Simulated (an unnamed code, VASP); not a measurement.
This is a calculation of ZnS for VASP 6.6.1.

File POSCAR:

```
ZnS
1.0
    0.0000000000      2.6468416657      2.6468416657
    2.6468416657      0.0000000000      2.6468416657
    2.6468416657      2.6468416657      0.0000000000
Zn S
1 1
Direct
    0.7500000000      0.7500000000      0.7500000000
    0.0000000000      0.0000000000      0.0000000000
```

INCAR.step1

```
PREC = Accurate
ENCUT = 520
EDIFF = 1E-5
ISMEAR = -1
SIGMA = 0.05
LREAL = False
LASPH = True
NELM = 80
ALGO = Normal
ISIF = 2
LWAVE = True
LCHARG = False
GGA = PE
NBANDS = 16
```

The input INCAR.step2:

```
PREC = Accurate
ENCUT = 520
EDIFF = 1E-7
ISMEAR = -1
SIGMA = 0.05
LREAL = False
LASPH = True
NELM = 80
ALGO = Normal
ISIF = 2
LWAVE = False
LCHARG = False
GGA = PE
LHFCALC = True
HFSCREEN = 0.2079
PRECFOCK = Normal
ISTART = 1
NBANDS = 16
```

KPOINTS

```
regular mesh
0
Gamma
  5 5 5
```

Potentials or basis: VASP PAW PBE potentials, release 64 (Zn, S).

Run with:

```sh
$ cat potpaw_PBE.64/Zn/POTCAR potpaw_PBE.64/S/POTCAR > POTCAR
$ cp INCAR.step1 INCAR
$ mpirun -np 1 vasp_std > vasp.out
$ cp INCAR.step2 INCAR
$ mpirun -np 1 vasp_std > vasp.out
```

Task: Translate it to the unnamed code. Potentials there: unnamed-code PAW.

Result: As run (the cutoff follows the program's own potentials):

File input.yaml:

```yaml
crystal:
  lattice:
    - [0.0, 2.6468416657, 2.6468416657]
    - [2.6468416657, 0.0, 2.6468416657]
    - [2.6468416657, 2.6468416657, 0.0]
  atoms:
    - { symbol: Zn, position: [0.75, 0.75, 0.75] }
    - { symbol: S, position: [0.0, 0.0, 0.0] }
hamiltonian:
  xc: hse06
  pseudopotentials: { kind: paw }
kpoints:
  mp_grid: { grid: [5, 5, 5] }
scf:
  occupations: { method: fermi_dirac, width: 0.05 }
output:
  forces: true
  stress: true
  eigenvalues: true
```

Potentials or basis: unnamed-code PAW.

Launch:

```sh
$ dft run input.yaml --threads 2 --pin off --max-ram 5632MiB --backend cpu --events-out ev --progress --plain --runs-dir out
```

Both were run:

|  | VASP | unnamed code | unnamed code less VASP |
| --- | --- | --- | --- |
| gap on the k mesh at the Fermi level (eV) | 3.63 | 3.64 | +0.008 |
| least direct gap on the mesh (eV) | 3.63 | 3.64 | +0.008 |
| pressure (GPa) | 6.6 | 6.6 | -0.03 |

The functional is the same, so the differences come from potentials, cutoffs and numerics.

Noted on the unnamed code's run: odd divisions of the mesh miss points on the zone boundary, where band edges often lie, so the gap on the mesh can be too wide.

Time and hardware:

- unnamed code: 60 s of wall time on 2 threads of an Intel Xeon at 2.5 GHz (Skylake/Cascade Lake), started by `dft run input.yaml --threads 2 --pin off --max-ram 5632MiB --backend cpu --events-out ev --progress --plain --runs-dir out`.

Each time is that of a single run on a shared host, so it is rough. A run may also have computed things that aren't shown. The unnamed code was a development build. These times show the scale of the cost.
